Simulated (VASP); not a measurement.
GaAs, 2 atoms in the cell. The typed cell holds 2 atoms: a = 2.699 Å, b = 5.667 Å, c = 2.744 Å, α = 90.00°, β = 90.00°, γ = 90.00°.  This cell differs from its parent crystal: strain +0.0400 x Voigt [0, 1, 0, 0, 0, 0].

- Program: VASP 6.6.1
- Task: single point
- Functional: PBE
- Potentials or basis: VASP PAW PBE potentials, release 64 (Ga_d, As)
- Cutoff: 520 eV
- k mesh: 22 × 12 × 22
- Occupations: gaussian, width 0.15 eV
- Spin: no spin polarisation
- Dipole correction: no
- Further INCAR settings: ALGO = Normal; EDIFF = 1e-07; NBANDS = 16

Potentials or basis: VASP PAW PBE potentials, release 64 (Ga_d, As).

Launch:

```console
$ cat potpaw_PBE.64/Ga_d/POTCAR potpaw_PBE.64/As/POTCAR > POTCAR
$ mpirun -np 1 vasp_std > vasp.out
```

Hardware: 1 thread of Intel(R) Xeon(R) Platinum 8488C (Sapphire Rapids), on a shared host.

Task: How long does it take, and how much memory?

Result: Wall time 5.4 min on 1 thread of Intel(R) Xeon(R) Platinum 8488C (Sapphire Rapids), on a shared host, peak memory 0.73 GiB. Counts: scf iterations 12, k points 1008.
